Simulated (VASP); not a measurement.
# SrSb2H (Pmmm) in VASP: further runs

Runs on SrSb2H. Level: PBE. Tasks: relaxation of cell and atoms, single point.

Program: VASP 6.6.1. These are calculated values, not measurements. Logs are shortened: lines on timing, memory, paths and dates and some standing lists are left out, and cuts for length are marked.

### Step 1. The cell of the first run

It takes space group Pmmm (No. 47, orthorhombic). Conventional cell: a = 3.318 Å, b = 4.917 Å, c = 6.060 Å, α = 90.00°, β = 90.00°, γ = 90.00°. Within 3.4 Å of Sr (site symmetry mmm) lie 2 Sb at 2.46 Å and 4 H at 2.97 Å and 2 Sr at 3.32 Å. Sb (site symmetry mmm) has 4 Sb at 3.03 to 3.32 Å and 4 H at 3.45 Å and 4 Sr at 3.90 Å within 4.0 Å. Within 2.2 Å of Sb (site symmetry mmm) lie 2 H at 1.66 Å. H (site symmetry mmm) has 2 Sb at 1.66 Å within 2.2 Å.

The cell was generated, and may not be a known phase.

### Step 2. Relaxation of cell and atoms, PBE

Contents of INCAR:

```
SYSTEM = SrSb2H
PREC = Accurate
ENCUT = 600
EDIFF = 1E-6
ISMEAR = 0
SIGMA = 0.1
LREAL = .FALSE.
LASPH = .TRUE.
NELM = 100
ALGO = Normal
ISIF = 3
LWAVE = .FALSE.
LCHARG = .FALSE.
GGA = PE
IBRION = 2
NSW = 90
EDIFFG = -0.04
```

Contents of KPOINTS:

```
Automatic mesh
0
G
  6 4 4
  0 0 0
```

Contents of POSCAR:

```
SrSb2H
1.0
    3.3184932900      0.0000000000      0.0000000000
    0.0000000000      4.9173593900      0.0000000000
    0.0000000000      0.0000000000      6.0601852000
Sr Sb H
1 2 1
Direct
    0.5000000000      0.0000000000      0.0000000000
    0.5000000000      0.5000000000      0.5000000000
    0.5000000000      0.5000000000      0.0000000000
    0.0000000000      0.5000000000      0.0000000000
```

Potentials or basis: VASP PAW PBE potentials, release 64 (Sr_sv, Sb, H).

Launch:

```bash
$ cat potpaw_PBE.64/Sr_sv/POTCAR potpaw_PBE.64/Sb/POTCAR potpaw_PBE.64/H/POTCAR > POTCAR
$ mpirun -np 1 vasp_std > vasp.out
```

OUTCAR:

```text
SYSTEM = SrSb2H
   PREC = Accurate
   ENCUT = 600
   EDIFF = 1E-6
   ISMEAR = 0
   LREAL = .FALSE.
   LASPH = .TRUE.
   NELM = 100
   ISIF = 3
   GGA = PE
   IBRION = 2
   NSW = 90
   EDIFFG = -0.04

 ion  position               nearest neighbor table
   1  0.500  0.000  0.000-   3 2.46   3 2.46   4 2.97   4 2.97   4 2.97   4 2.97   2 3.90   2 3.90
                             2 3.90   2 3.90   3 4.13   3 4.13   3 4.13   3 4.13
   2  0.500  0.500  0.500-   3 3.03   3 3.03   1 3.90   1 3.90   1 3.90   1 3.90
   3  0.500  0.500  0.000-   4 1.66   4 1.66   1 2.46   1 2.46   2 3.03   2 3.03   1 4.13   1 4.13
                             1 4.13   1 4.13
   4  0.000  0.500  0.000-   3 1.66   3 1.66   1 2.97   1 2.97   1 2.97   1 2.97

  LATTYP: Found a simple orthorhombic cell.
 ALAT       =     3.3184932900
 B/A-ratio  =     1.4818048314
 C/A-ratio  =     1.8261857628

  Lattice vectors:

 A1 = (   3.3184932900,   0.0000000000,   0.0000000000)
 A2 = (   0.0000000000,   4.9173593900,   0.0000000000)
 A3 = (   0.0000000000,   0.0000000000,   6.0601852000)

Analysis of symmetry for initial positions (statically):
=====================================================================
 Subroutine PRICEL returns:
 Original cell was already a primitive cell.

 Routine SETGRP: Setting up the symmetry group for a
 simple orthorhombic supercell.

 Subroutine GETGRP returns: Found  8 space group operations
 (whereof  8 operations were pure point group operations)
 out of a pool of  8 trial point group operations.

The static configuration has the point symmetry D_2h.

Analysis of symmetry for dynamics (positions and initial velocities):
=====================================================================
 Subroutine PRICEL returns:
 Original cell was already a primitive cell.

 Routine SETGRP: Setting up the symmetry group for a
 simple orthorhombic supercell.

 Subroutine GETGRP returns: Found  8 space group operations
 (whereof  8 operations were pure point group operations)
 out of a pool of  8 trial point group operations.

The dynamic configuration has the point symmetry D_2h.

 Subroutine INISYM returns: Found  8 space group operations
 (whereof  8 operations are pure point group operations),
 and found     1 'primitive' translations

----------------------------------------------------------------------------------------

                                     Primitive cell

  volume of cell :      98.8915

  direct lattice vectors                    reciprocal lattice vectors
     3.318493290  0.000000000  0.000000000     0.301341577  0.000000000  0.000000000
     0.000000000  4.917359390  0.000000000     0.000000000  0.203361178  0.000000000
     0.000000000  0.000000000  6.060185200     0.000000000  0.000000000  0.165011459

  length of vectors
     3.318493290  4.917359390  6.060185200     0.301341577  0.203361178  0.165011459

  position of ions in fractional coordinates (direct lattice)
     0.500000000  0.000000000  0.000000000
     0.500000000  0.500000000  0.500000000
     0.500000000  0.500000000  0.000000000
     0.000000000  0.500000000  0.000000000

  ion indices of the primitive-cell ions
   primitive index   ion index
                 1           1
                 2           2
                 3           3
                 4           4

----------------------------------------------------------------------------------------

 KPOINTS: Automatic mesh

Automatic generation of k-mesh.
 Grid dimensions read from file:
 generate k-points for:    6    4    4

 Generating k-lattice:

  Cartesian coordinates                     Fractional coordinates (reciprocal lattice)
     0.050223596  0.000000000  0.000000000     0.166666667  0.000000000  0.000000000
     0.000000000  0.050840295  0.000000000     0.000000000  0.250000000  0.000000000
     0.000000000  0.000000000  0.041252865     0.000000000  0.000000000  0.250000000

  Length of vectors
     0.050223596  0.050840295  0.041252865

  Shift w.r.t. Gamma in fractional coordinates (k-lattice)
     0.000000000  0.000000000  0.000000000

 Subroutine IBZKPT returns following result:
 ===========================================

 Found     36 irreducible k-points:

 Following reciprocal coordinates:
            Coordinates               Weight
  0.000000  0.000000  0.000000      1.000000
  0.166667  0.000000  0.000000      2.000000
  0.333333  0.000000  0.000000      2.000000
  0.500000  0.000000  0.000000      1.000000
  0.000000  0.250000  0.000000      2.000000
  0.166667  0.250000  0.000000      4.000000
[... 16 lines left out ...]
  0.333333  0.500000  0.250000      4.000000
  0.500000  0.500000  0.250000      2.000000
 [... further k-points ...]
   k-points           NKPTS =     36   k-points in BZ     NKDIM =     36   number of bands    NBANDS=     14
   number of dos      NEDOS =    301   number of ions     NIONS =      4
   total plane-waves  NPLWV =  53760
   dimension x,y,z NGX =    28 NGY =   40 NGZ =   48
   dimension x,y,z NGXF=    56 NGYF=   80 NGZF=   96
   ions per type =               1   2   1
   NGX,Y,Z   is equivalent  to a cutoff of  14.03, 13.52, 13.17 a.u.
   NGXF,Y,Z  is equivalent  to a cutoff of  28.05, 27.05, 26.34 a.u.
 SYSTEM =  SrSb2H
   PREC   = accura    normal or accurate (medium, high low for compatibility)
   ISTART =      0    job   : 0-new  1-cont  2-samecut
   ICHARG =      2    charge: 1-file 2-atom 10-const
   ISPIN  =      1    spin polarized calculation?
   LNONCOLLINEAR =      F non collinear calculations
   LSORBIT =      F    spin-orbit coupling
   LASPH  =      T    aspherical Exc in radial PAW
   ENCUT  =  600.0 eV  44.10 Ry    6.64 a.u.   6.63  9.82 12.10*2*pi/ulx,y,z
   NELM   =    100;   NELMIN=  2; NELMDL= -5     # of ELM steps
   EDIFF  = 0.1E-05   stopping-criterion for ELM
   LREAL  =      F    real-space projection
   EDIFFG = -.4E-01   stopping-criterion for IOM
   NSW    =     90    number of steps for IOM
   IBRION =      2    ionic relax: 0-MD 1-quasi-New 2-CG
   NFREE  =      1    steps in history (QN), initial steepest desc. (CG)
   ISIF   =      3    stress and relaxation
   ISYM   =      2    0-nonsym 1-usesym 2-fastsym
   POTIM  = 0.5000    time-step for ionic-motion
   TEBEG  =    0.0;   TEEND  =   0.0 temperature during run
   PSTRESS=    0.0 pullay stress
   NELECT =      21.0000    total number of electrons
   NUPDOWN=      -1.0000    fix difference up-down
   EMIN   =  10.00;   EMAX   =-10.00  energy-range for DOS
   EFERMI =   0.00;   METHOD = LEGACY
   ISMEAR =     0;   SIGMA  =   0.10  broadening in eV -4-tet -1-fermi 0-gaus
   EFERMI_NEDOS =   21; number of points for ismear=-14 and -15
   IALGO  =     38    algorithm
   IMIX   =      4    mixing-type and parameters
     AMIX     =   0.40;   BMIX     =  1.00
     AMIX_MAG =   1.60;   BMIX_MAG =  1.00
  volume/ion in A,a.u.               =      24.72       166.84
  Fermi-wavevector in a.u.,A,eV,Ry     =   0.976701  1.845697 12.979210  0.953945
  Thomas-Fermi vector in A             =   2.107341
   LORBIT       =      0    0 simple, 1 ext, 2 COOP (PROOUT), +10 PAW based schemes
   GGA     = PE    functional components
   LHFCALC =     F    Hartree Fock is set to
   AEXX    =    0.0000 exact exchange contribution
   IVDW    =     0    specifies the selected vdW correction
   LEPSILON=     F    determine dielectric tensor
   LRPA    =     F    only Hartree local field effects (RPA)
 conjugate gradient relaxation of ions
 non-spin polarized calculation
 Gauss-broadening in eV      SIGMA  =   0.10
  energy-cutoff  :      600.00
  volume of cell :       98.89
 maximum number of plane-waves:      3328
 NGX is ok and might be reduce to    28

--------------------------------------- Ionic step        1  -------------------------------------------

 number of electron      21.0000000 magnetization

 Free energy of the ion-electron system (eV)
  ---------------------------------------------------
  ext. energy  EPLUGINS =         0.00000000
  ---------------------------------------------------
  free energy    TOTEN  =        -6.96915382 eV

  energy without entropy =       -6.95859523  energy(sigma->0) =       -6.96387453

 E-fermi :   5.5599     XC(G=0):  -8.9956

 val. band max:        5.5424112362   @ k =   0.5000   0.0000   0.0000
 cond. band min:       5.5608713053   @ k =   0.3333   0.2500   0.0000
 fundamental gap:      0.0184600691
 Fermi energy:         5.5599454401

 k-point     1 :       0.0000    0.0000    0.0000
  band No.  band energies     occupation
      1     -30.5148      2.00000
      2     -13.5489      2.00000
      3     -12.5260      2.00000
      4     -12.1629      2.00000
      5      -7.9337      2.00000
      6      -3.7563      2.00000
      7       0.3264      2.00000
      8       3.7047      2.00000
      9       4.6472      2.00000
     10       6.2272      0.00000
     11       6.2602      0.00000
     12       6.5341      0.00000
     13       6.6713      0.00000
     14       7.5146      0.00000
[... 375 lines left out ...]
 k-point    24 :       0.5000    0.5000    0.2500
  band No.  band energies     occupation
      1     -30.4200      2.00000
      2     -13.5013      2.00000
      3     -13.1701      2.00000
      4     -12.3653      2.00000
      5      -4.5835      2.00000
      6      -3.3283      2.00000
      7      -1.5858      2.00000
      8       2.3212      2.00000
      9       2.6210      2.00000
     10       2.8882      2.00000
     11       4.9113      2.00000
     12       6.2695      0.00000
     13       7.4574      0.00000
     14       7.5463      0.00000

 [... further k-points ...]

------------------------ aborting loop because EDIFF is reached ----------------------------------------

  FORCE on cell =-STRESS in cart. coord.  units (eV):
  Direction    XX          YY          ZZ          XY          YZ          ZX
  --------------------------------------------------------------------------------------
  -------------------------------------------------------------------------------------
  Total       13.7876138     38.0472300      0.8097319      0.0000000      0.0000000      0.0000000
  in kB      223.3782583    616.4173239     13.1187682      0.0000000      0.0000000      0.0000000
  external PRESSURE =     284.3047835 kB  Pullay stress =       0.0000000 kB
[... 95 lines left out ...]
  FREE ENERGIE OF THE ION-ELECTRON SYSTEM (eV)
  ---------------------------------------------------
  free  energy   TOTEN  =       -11.8671751276 eV

  energy  without entropy=      -11.8512015353  energy(sigma->0) =      -11.85918833

[... ionic steps 4 to 9 ...]

--------------------------------------- Ionic step       10  -------------------------------------------

 number of electron      20.9999999 magnetization

------------------------ aborting loop because EDIFF is reached ----------------------------------------

  FORCE on cell =-STRESS in cart. coord.  units (eV):
  Direction    XX          YY          ZZ          XY          YZ          ZX
  --------------------------------------------------------------------------------------
  -------------------------------------------------------------------------------------
  Total       -0.0859712     -0.0107078     -0.3876762      0.0000000      0.0000000      0.0000000
  in kB       -0.9123048     -0.1136283     -4.1139247      0.0000000      0.0000000      0.0000000
  external PRESSURE =      -1.7132860 kB  Pullay stress =       0.0000000 kB
[... 61 lines left out ...]
  energy  without entropy=      -11.8928506366  energy(sigma->0) =      -11.90232383

--------------------------------------- Ionic step       12  -------------------------------------------

 number of electron      20.9999999 magnetization

 Free energy of the ion-electron system (eV)
  ---------------------------------------------------
  ext. energy  EPLUGINS =         0.00000000
  ---------------------------------------------------
  free energy    TOTEN  =       -11.91290066 eV

  energy without entropy =      -11.89347938  energy(sigma->0) =      -11.90319002

 E-fermi :   2.6632     XC(G=0):  -7.4434

 val. band max:        2.6534744310   @ k =   0.0000   0.2500   0.2500
 cond. band min:       2.6654991814   @ k =   0.0000   0.2500   0.0000
 fundamental gap:      0.0120247504
 Fermi energy:         2.6631650855

 k-point     1 :       0.0000    0.0000    0.0000
  band No.  band energies     occupation
      1     -34.1442      2.00000
      2     -16.1771      2.00000
      3     -16.0769      2.00000
      4     -16.0463      2.00000
      5      -8.5682      2.00000
      6      -5.4527      2.00000
      7      -1.6049      2.00000
      8      -0.0085      2.00000
      9       1.6395      2.00000
     10       2.3939      1.99986
     11       2.7064      0.54077
     12       2.7430      0.25877
     13       4.0279      0.00000
     14       4.3350      0.00000
[... 375 lines left out ...]
 k-point    24 :       0.5000    0.5000    0.2500
  band No.  band energies     occupation
      1     -34.1250      2.00000
      2     -16.3636      2.00000
      3     -16.1475      2.00000
      4     -16.0192      2.00000
      5      -6.8778      2.00000
      6      -4.9553      2.00000
      7      -4.2902      2.00000
      8       0.2453      2.00000
      9       0.4749      2.00000
     10       0.5273      2.00000
     11       2.4142      1.99957
     12       3.6462      0.00000
     13       4.1986      0.00000
     14       4.4224      0.00000

 [... further k-points ...]

------------------------ aborting loop because EDIFF is reached ----------------------------------------

  FORCE on cell =-STRESS in cart. coord.  units (eV):
  Direction    XX          YY          ZZ          XY          YZ          ZX
  --------------------------------------------------------------------------------------
  -------------------------------------------------------------------------------------
  Total        0.0857610      0.0006176     -0.1322869      0.0000000      0.0000000      0.0000000
  in kB        0.9163197      0.0065985     -1.4134298      0.0000000      0.0000000      0.0000000
  external PRESSURE =      -0.1635039 kB  Pullay stress =       0.0000000 kB
[... 19 lines left out ...]
  FREE ENERGIE OF THE ION-ELECTRON SYSTEM (eV)
  ---------------------------------------------------
  free  energy   TOTEN  =       -11.9129006552 eV

  energy  without entropy=      -11.8934793761  energy(sigma->0) =      -11.90319002

 reached required accuracy - stopping structural energy minimisation
```

Run time: 13 min. Hardware: 1 thread of Intel Xeon 8259CL, shared host; peak memory 0.28 GiB.

What came out:

```
Free energy                           : -11.9129 eV
Relaxed volume                        : 37.49 Å³/atom
Relaxed cell                          : a = 3.835 Å, b = 6.457 Å, c = 6.056 Å, α = 90.00°, β = 90.00°, γ = 90.00°
Space group after relaxing (to 0.1 Å) : Pmmm (No. 47)
Energy gained by relaxing             : 1235.9 meV/atom
Ionic steps                           : 12
Pressure after relaxing               : 0.0 GPa
Band gap on the k mesh                : zero (an odd number of electrons rules out a gap without spin polarisation)
```

The path:
```tsv
step	energy change (eV)	largest force (eV/Å)	pressure (GPa)	volume (Å³)
1	0.0000	0.0000	28.43	98.89
2	-4.7093	0.0000	-2.01	169.90
3	-4.8980	0.0000	1.30	142.78
4	-4.9256	0.0000	-0.15	151.00
5	-4.9281	0.0000	0.14	149.02
6	-4.9272	0.0000	0.33	147.93
7	-4.9378	0.0000	0.13	148.98
8	-4.9418	0.0000	-0.02	149.92
9	-4.9417	0.0000	-0.28	151.75
10	-4.9426	0.0000	-0.17	150.98
11	-4.9426	0.0000	-0.13	150.66
12	-4.9437	0.0000	-0.02	149.95
```

Final structure:
```
Sr Sb H
1.0
     3.83493    0.00000    0.00000
     0.00000    6.45654    0.00000
     0.00000    0.00000    6.05614
Sr Sb H
1 2 1
Direct
  0.50000 0.00000 0.00000
  0.50000 0.50000 0.50000
  0.50000 0.50000 0.00000
  0.00000 0.50000 0.00000
```

Caveat: the volume moved by over 15 % at a fixed basis, so the end points are rough; spin-orbit coupling is left out, which moves the levels of the heavy elements; an odd number of electrons without spin polarisation forces a metal; a magnetic or distorted state may lie lower.

### Step 3. Single point, PBE

This run uses another cell than the first one, of 37.43 Å³/atom.

Contents of INCAR:

```
SYSTEM = SrSb2H
PREC     = Accurate       ! precision mode
ENCUT    = 520            ! plane-wave cutoff, eV
EDIFF    = 1E-6           ! SCF threshold, eV
ISMEAR   = 0              ! smearing method
SIGMA    = 0.1            ! smearing width, eV
LREAL    = .False.        ! projectors in reciprocal space
LASPH    = .True.         ! aspherical terms in the spheres
NELM     = 60             ! most SCF steps
ALGO     = Normal         ! electronic algorithm
ISIF     = 2              ! what is computed and relaxed
LWAVE    = .False.        ! write WAVECAR
LCHARG   = .False.        ! write CHGCAR
GGA      = PE             ! functional
NBANDS   = 18             ! bands
```

Contents of KPOINTS:

```
Automatic mesh
0
Gamma
  12 8 8
  0 0 0
```

Contents of POSCAR:

```
SrSb2H
1.0
    3.9394864392      0.0000000000      0.0000000000
    0.0000000000      5.9116859304      0.0000000000
    0.0000000000      0.0000000000      6.4288407993
Sr Sb H
1 2 1
Direct
    0.5000000000      0.0000000000      0.0000000000
    0.5000000000      0.5000000000      0.5000000000
    0.5000000000      0.0000000000      0.5000000000
    0.0000000000      0.0000000000      0.5000000000
```

Potentials or basis: VASP PAW PBE potentials, release 64 (Sr_sv, Sb, H).

Launch:

```bash
$ cat potpaw_PBE.64/Sr_sv/POTCAR potpaw_PBE.64/Sb/POTCAR potpaw_PBE.64/H/POTCAR > POTCAR
$ mpirun -np 1 vasp_std > vasp.out
```

It took 11 min on 1 thread of Intel Xeon 8259CL, shared host; peak memory 0.64 GiB.

The run converged. Its results:

```
Free energy            : -12.1056 eV
Pressure               : 0.0 GPa
Band gap on the k mesh : zero (an odd number of electrons rules out a gap without spin polarisation)
```

Levels at points of the mesh, in eV from the Fermi level:
```
           k point  band 8  band 9  band 10  band 11  band 12  band 13
(0.00, 0.00, 0.00)   -2.61   -0.97    -0.33    -0.15     0.36     1.42
(0.50, 0.00, 0.00)   -3.65   -1.74    -1.53     0.75     1.10     1.45
(0.00, 0.50, 0.00)   -1.41   -1.23    -0.58     0.22     0.39     1.00
(0.50, 0.50, 0.00)   -2.11   -0.99    -0.62     0.86     0.88     0.93
(0.00, 0.00, 0.50)   -3.67   -0.67    -0.28    -0.06     0.00     2.51
(0.50, 0.00, 0.50)   -3.71   -2.68    -1.47     0.15     1.00     1.66
(0.00, 0.50, 0.50)   -1.70   -1.15     0.01     0.02     0.19     1.45
(0.50, 0.50, 0.50)   -2.21   -2.02    -0.70     0.69     0.97     1.05
```

Caveat: spin-orbit coupling is left out, which moves the levels of the heavy elements; an odd number of electrons without spin polarisation forces a metal; a magnetic or distorted state may lie lower.
